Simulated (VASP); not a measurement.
# CsCl (Fm-3m) in VASP: notebook

CsCl is run at these levels: PBE; tasks: single point.

Everything below comes from runs of VASP 6.6.1. Logs are shortened: lines on timing, memory, paths and dates and some standing lists are left out, and cuts for length are marked.

### 1 The cell of the first run

It takes space group Fm-3m (No. 225, cubic). Conventional cell: a = 6.453 Å, b = 6.453 Å, c = 6.453 Å, α = 90.00°, β = 90.00°, γ = 90.00°. Within 4.2 Å of Cs (site symmetry m-3m) lie 6 Cl at 3.23 Å. Cl (site symmetry m-3m) has 6 Cs at 3.23 Å within 4.2 Å.

### 2 Single point, PBE (Li replaced by Cs, lengths x 1.303, strained)

Input file INCAR:

```
SYSTEM = CsCl
  PREC = Accurate
  ENCUT = 500
  EDIFF = 1E-6
  ISMEAR = 0
  SIGMA = 0.1
  LREAL = .FALSE.
  LASPH = .TRUE.
  NELM = 120
  ALGO = Normal
  ISIF = 2
  LWAVE = .FALSE.
  LCHARG = .FALSE.
  GGA = PE
  NBANDS = 15
  GGA_COMPAT = .FALSE.
```

Input file KPOINTS:

```
Automatic mesh
0
G
  6 6 6
  0 0 0
```

Input file POSCAR:

```
CsCl
1.0
    0.0000000000      3.2263867660      3.2263867660
    3.2263867660      0.0000000000      3.2263867660
    3.2263867660      3.2263867660      0.0000000000
Cs Cl
1 1
Direct
    0.0000000000      0.0000000000      0.0000000000
    0.5000000000      0.5000000000      0.5000000000
```

Potentials or basis: VASP PAW PBE potentials, release 64 (Cs_sv, Cl).

Command:

```console
$ cat potpaw_PBE.64/Cs_sv/POTCAR potpaw_PBE.64/Cl/POTCAR > POTCAR
$ mpirun -np 1 vasp_std > vasp.out
```

OUTCAR:

```text
SYSTEM = CsCl
   PREC = Accurate
   ENCUT = 500
   EDIFF = 1E-6
   ISMEAR = 0
   LREAL = .FALSE.
   LASPH = .TRUE.
   NELM = 120
   ISIF = 2
   GGA = PE

 ion  position               nearest neighbor table
   1  0.000  0.000  0.000-
   2  0.500  0.500  0.500-

  LATTYP: Found a face centered cubic cell.
 ALAT       =     6.4527735320

  Lattice vectors:

 A1 = (   0.0000000000,   3.2263867660,   3.2263867660)
 A2 = (   3.2263867660,   0.0000000000,   3.2263867660)
 A3 = (   3.2263867660,   3.2263867660,   0.0000000000)

Analysis of symmetry for initial positions (statically):
=====================================================================
 Subroutine PRICEL returns:
 Original cell was already a primitive cell.

 Routine SETGRP: Setting up the symmetry group for a
 face centered cubic supercell.

 Subroutine GETGRP returns: Found 48 space group operations
 (whereof 48 operations were pure point group operations)
 out of a pool of 48 trial point group operations.

The static configuration has the point symmetry O_h .

Analysis of symmetry for dynamics (positions and initial velocities):
=====================================================================
 Subroutine PRICEL returns:
 Original cell was already a primitive cell.

 Routine SETGRP: Setting up the symmetry group for a
 face centered cubic supercell.

 Subroutine GETGRP returns: Found 48 space group operations
 (whereof 48 operations were pure point group operations)
 out of a pool of 48 trial point group operations.

The dynamic configuration has the point symmetry O_h .

 Subroutine INISYM returns: Found 48 space group operations
 (whereof 48 operations are pure point group operations),
 and found     1 'primitive' translations

----------------------------------------------------------------------------------------

                                     Primitive cell

  volume of cell :      67.1706

  direct lattice vectors                    reciprocal lattice vectors
     0.000000000  3.226386766  3.226386766    -0.154972121  0.154972121  0.154972121
     3.226386766  0.000000000  3.226386766     0.154972121 -0.154972121  0.154972121
     3.226386766  3.226386766  0.000000000     0.154972121  0.154972121 -0.154972121

  length of vectors
     4.562799922  4.562799922  4.562799922     0.268419587  0.268419587  0.268419587

  position of ions in fractional coordinates (direct lattice)
     0.000000000  0.000000000  0.000000000
     0.500000000  0.500000000  0.500000000

  ion indices of the primitive-cell ions
   primitive index   ion index
                 1           1
                 2           2

----------------------------------------------------------------------------------------

 KPOINTS: Automatic mesh

Automatic generation of k-mesh.
 Grid dimensions read from file:
 generate k-points for:    6    6    6

 Generating k-lattice:

  Cartesian coordinates                     Fractional coordinates (reciprocal lattice)
    -0.025828687  0.025828687  0.025828687     0.166666667  0.000000000  0.000000000
     0.025828687 -0.025828687  0.025828687     0.000000000  0.166666667  0.000000000
     0.025828687  0.025828687 -0.025828687     0.000000000  0.000000000  0.166666667

  Length of vectors
     0.044736598  0.044736598  0.044736598

  Shift w.r.t. Gamma in fractional coordinates (k-lattice)
     0.000000000  0.000000000  0.000000000

 Subroutine IBZKPT returns following result:
 ===========================================

 Found     16 irreducible k-points:

 Following reciprocal coordinates:
            Coordinates               Weight
  0.000000  0.000000  0.000000      1.000000
  0.166667  0.000000  0.000000      8.000000
  0.333333  0.000000  0.000000      8.000000
  0.500000  0.000000  0.000000      4.000000
  0.166667  0.166667  0.000000      6.000000
  0.333333  0.166667  0.000000     24.000000
[... 8 lines left out ...]
 -0.333333  0.333333  0.166667     24.000000
 -0.333333  0.500000  0.166667     12.000000
   k-points           NKPTS =     16   k-points in BZ     NKDIM =     16   number of bands    NBANDS=     15
   number of dos      NEDOS =    301   number of ions     NIONS =      2
   total plane-waves  NPLWV =  46656
   dimension x,y,z NGX =    36 NGY =   36 NGZ =   36
   dimension x,y,z NGXF=    72 NGYF=   72 NGZF=   72
   ions per type =               1   1
   NGX,Y,Z   is equivalent  to a cutoff of  13.12, 13.12, 13.12 a.u.
   NGXF,Y,Z  is equivalent  to a cutoff of  26.23, 26.23, 26.23 a.u.
 SYSTEM =  CsCl
   PREC   = accura    normal or accurate (medium, high low for compatibility)
   ISTART =      0    job   : 0-new  1-cont  2-samecut
   ICHARG =      2    charge: 1-file 2-atom 10-const
   ISPIN  =      1    spin polarized calculation?
   LNONCOLLINEAR =      F non collinear calculations
   LSORBIT =      F    spin-orbit coupling
   LASPH  =      T    aspherical Exc in radial PAW
   ENCUT  =  500.0 eV  36.75 Ry    6.06 a.u.   8.32  8.32  8.32*2*pi/ulx,y,z
   NELM   =    120;   NELMIN=  2; NELMDL= -5     # of ELM steps
   EDIFF  = 0.1E-05   stopping-criterion for ELM
   LREAL  =      F    real-space projection
[... 7 lines left out ...]
   TEBEG  =    0.0;   TEEND  =   0.0 temperature during run
   PSTRESS=    0.0 pullay stress
   NELECT =      16.0000    total number of electrons
   NUPDOWN=      -1.0000    fix difference up-down
   EMIN   =  10.00;   EMAX   =-10.00  energy-range for DOS
   EFERMI =   0.00;   METHOD = LEGACY
   ISMEAR =     0;   SIGMA  =   0.10  broadening in eV -4-tet -1-fermi 0-gaus
   EFERMI_NEDOS =   21; number of points for ismear=-14 and -15
   IALGO  =     38    algorithm
   IMIX   =      4    mixing-type and parameters
     AMIX     =   0.40;   BMIX     =  1.00
     AMIX_MAG =   1.60;   BMIX_MAG =  1.00
  volume/ion in A,a.u.               =      33.59       226.64
  Fermi-wavevector in a.u.,A,eV,Ry     =   1.014819  1.917729 14.012051  1.029857
  Thomas-Fermi vector in A             =   2.148068
   LORBIT       =      0    0 simple, 1 ext, 2 COOP (PROOUT), +10 PAW based schemes
   GGA     = PE    functional components
   LHFCALC =     F    Hartree Fock is set to
   AEXX    =    0.0000 exact exchange contribution
   IVDW    =     0    specifies the selected vdW correction
   LEPSILON=     F    determine dielectric tensor
   LRPA    =     F    only Hartree local field effects (RPA)
 non-spin polarized calculation
 Gauss-broadening in eV      SIGMA  =   0.10
  energy-cutoff  :      500.00
  volume of cell :       67.17
 maximum number of plane-waves:      1724
 NGX is ok and might be reduce to    36
   NGX = 17   NGY = 17   NGZ = 17

 number of electron      16.0000000 magnetization

 Free energy of the ion-electron system (eV)
  ---------------------------------------------------
  ext. energy  EPLUGINS =         0.00000000
  ---------------------------------------------------
  free energy    TOTEN  =        -6.27946659 eV

  energy without entropy =       -6.27946659  energy(sigma->0) =       -6.27946659

 E-fermi :   0.4428     XC(G=0):  -8.2758

 val. band max:       -0.0797497157   @ k =   0.5000   0.5000   0.0000
 cond. band min:       4.7954502404   @ k =   0.5000   0.5000   0.0000
 fundamental gap:      4.8751999561
 Fermi energy:         0.4427683445

 k-point     1 :       0.0000    0.0000    0.0000
  band No.  band energies     occupation
      1     -18.9419      2.00000
      2     -12.4851      2.00000
      3      -5.5897      2.00000
      4      -5.5897      2.00000
      5      -5.5897      2.00000
      6      -0.4379      2.00000
      7      -0.4379      2.00000
      8      -0.4379      2.00000
      9       5.3537      0.00000
     10       6.6771      0.00000
     11       6.6771      0.00000
     12       6.6771      0.00000
     13       7.7969      0.00000
     14       7.7969      0.00000
     15      10.9208      0.00000

 k-point     2 :       0.1667    0.0000    0.0000
  band No.  band energies     occupation
      1     -18.9123      2.00000
      2     -12.5423      2.00000
      3      -5.6167      2.00000
      4      -5.5882      2.00000
      5      -5.5882      2.00000
      6      -0.7295      2.00000
      7      -0.6230      2.00000
      8      -0.6230      2.00000
      9       6.0900      0.00000
     10       6.6031      0.00000
     11       7.0726      0.00000
     12       7.0726      0.00000
     13       8.3899      0.00000
     14       8.3899      0.00000
     15      12.0726      0.00000

 k-point     3 :       0.3333    0.0000    0.0000
  band No.  band energies     occupation
      1     -18.8515      2.00000
      2     -12.6580      2.00000
      3      -5.6707      2.00000
      4      -5.5832      2.00000
      5      -5.5832      2.00000
      6      -1.2075      2.00000
      7      -0.9593      2.00000
      8      -0.9593      2.00000
      9       6.8016      0.00000
     10       7.6602      0.00000
     11       8.1583      0.00000
     12       8.1583      0.00000
     13       9.8596      0.00000
     14       9.8596      0.00000
     15      12.9949      0.00000

 k-point     4 :       0.5000    0.0000    0.0000
  band No.  band energies     occupation
      1     -18.8204      2.00000
      2     -12.7166      2.00000
      3      -5.6976      2.00000
      4      -5.5798      2.00000
      5      -5.5798      2.00000
      6      -1.4127      2.00000
      7      -1.1141      2.00000
      8      -1.1141      2.00000
      9       7.1945      0.00000
     10       8.3032      0.00000
     11       9.1316      0.00000
     12       9.1316      0.00000
     13      11.2041      0.00000
     14      11.2041      0.00000
     15      11.6438      0.00000
[... 163 lines left out ...]
 k-point    14 :       0.5000    0.3333    0.1667
  band No.  band energies     occupation
      1     -18.8179      2.00000
      2     -12.6375      2.00000
      3      -6.0204      2.00000
      4      -5.9687      2.00000
      5      -5.6381      2.00000
      6      -0.9945      2.00000
      7      -0.7993      2.00000
      8      -0.3103      2.00000
      9       5.9657      0.00000
     10       7.6318      0.00000
     11       8.7417      0.00000
     12       9.3393      0.00000
     13      10.1314      0.00000
     14      10.9977      0.00000
     15      11.6421      0.00000

 k-point    15 :      -0.3333    0.3333    0.1667
  band No.  band energies     occupation
      1     -18.7992      2.00000
      2     -12.6480      2.00000
      3      -6.1296      2.00000
      4      -6.1175      2.00000
      5      -5.5846      2.00000
      6      -1.1445      2.00000
      7      -0.4563      2.00000
      8      -0.4234      2.00000
      9       6.8348      0.00000
     10       6.9406      0.00000
     11       8.9318      0.00000
     12       9.8528      0.00000
     13      10.5424      0.00000
     14      11.2501      0.00000
     15      11.8770      0.00000

 k-point    16 :      -0.3333    0.5000    0.1667
  band No.  band energies     occupation
      1     -18.7931      2.00000
      2     -12.6106      2.00000
      3      -6.4023      2.00000
      4      -6.1248      2.00000
      5      -5.6834      2.00000
      6      -0.9013      2.00000
      7      -0.2419      2.00000
      8      -0.1484      2.00000
      9       5.6842      0.00000
     10       7.9165      0.00000
     11       8.4928      0.00000
     12       9.9565      0.00000
     13      10.5713      0.00000
     14      11.0389      0.00000
     15      12.4112      0.00000

------------------------ aborting loop because EDIFF is reached ----------------------------------------

  FORCE on cell =-STRESS in cart. coord.  units (eV):
  Direction    XX          YY          ZZ          XY          YZ          ZX
  --------------------------------------------------------------------------------------
  -------------------------------------------------------------------------------------
  Total        2.9264700      2.9264700      2.9264700     -0.0000000     -0.0000000      0.0000000
  in kB       69.8032080     69.8032080     69.8032080     -0.0000000     -0.0000000      0.0000000
  external PRESSURE =      69.8032080 kB  Pullay stress =       0.0000000 kB

 VOLUME and BASIS-vectors are now :
 -----------------------------------------------------------------------------
  energy-cutoff  :      500.00
  volume of cell :       67.17
      direct lattice vectors                 reciprocal lattice vectors
     0.000000000  3.226386766  3.226386766    -0.154972121  0.154972121  0.154972121
     3.226386766  0.000000000  3.226386766     0.154972121 -0.154972121  0.154972121
     3.226386766  3.226386766  0.000000000     0.154972121  0.154972121 -0.154972121

 POSITION                                       TOTAL-FORCE (eV/Angst)
 -----------------------------------------------------------------------------------
      0.00000      0.00000      0.00000         0.000000      0.000000     -0.000000
      3.22639      3.22639      3.22639        -0.000000     -0.000000      0.000000
 -----------------------------------------------------------------------------------
    total drift:                                0.000000      0.000000      0.000000

  FREE ENERGIE OF THE ION-ELECTRON SYSTEM (eV)
  ---------------------------------------------------
  free  energy   TOTEN  =        -6.2794665885 eV

  energy  without entropy=       -6.2794665885  energy(sigma->0) =       -6.27946659
```

Run time: 13 s. Hardware: 1 thread of Intel Xeon Platinum 8375C at 2.90GHz (Ice Lake), shared host; peak memory 0.2 GiB.

What came out:

* Free energy: -6.2795 eV
* Pressure: 7.0 GPa
* Band gap on the k mesh: 4.88 eV

Caveat: the cell differs from its parent crystal (Li replaced by Cs, lengths x 1.303, strained); the cell stands under pressure; spin-orbit coupling is left out, which moves the levels of the heavy elements.

### 3 Single point, PBE (Li replaced by Cs, lengths x 1.303, strained)

Input file INCAR:

```
PREC = Accurate ; ENCUT = 500
EDIFF = 1E-6 ; ISMEAR = 0
SIGMA = 0.02 ; LREAL = False
LASPH = True ; NELM = 120
ALGO = Normal ; ISIF = 2
LWAVE = False ; LCHARG = False
GGA = PE ; NBANDS = 15
GGA_COMPAT = False
```

Input file KPOINTS:

```
regular mesh
0
Gamma
  6 6 6
```

POSCAR is that of step 2.

Potentials or basis: VASP PAW PBE potentials, release 64 (Cs_sv, Cl).

Command:

```console
$ cat potpaw_PBE.64/Cs_sv/POTCAR potpaw_PBE.64/Cl/POTCAR > POTCAR
$ mpirun -np 1 vasp_std > vasp.out
```

Wall time 14 s (1 thread of Intel Xeon Platinum 8375C at 2.90GHz (Ice Lake), shared host); peak memory 0.2 GiB.

It converged, with:

```yaml
Free_energy: -6.2795 eV
Pressure: 7.0 GPa
Band_gap_on_the_k_mesh: 4.88 eV
```

Levels at points of the mesh, in eV from the valence-band top:
| k point | band 4 | band 5 | band 6 | band 7 | band 8 | band 9 | band 10 | band 11 | band 12 | band 13 |
| --- | --- | --- | --- | --- | --- | --- | --- | --- | --- | --- |
| (0.00, 0.00, 0.00) | -5.51 | -5.51 | -0.36 | -0.36 | -0.36 | 5.43 | 6.76 | 6.76 | 6.76 | 7.88 |
| (0.50, 0.00, 0.00) | -5.50 | -5.50 | -1.33 | -1.03 | -1.03 | 7.27 | 8.38 | 9.21 | 9.21 | 11.28 |
| (0.50, 0.50, 0.00) | -5.90 | -5.90 | -0.18 | -0.18 | 0.00 | 4.88 | 8.06 | 9.16 | 10.20 | 10.71 |

Caveat: the cell differs from its parent crystal (Li replaced by Cs, lengths x 1.303, strained); the cell stands under pressure; spin-orbit coupling is left out, which moves the levels of the heavy elements.
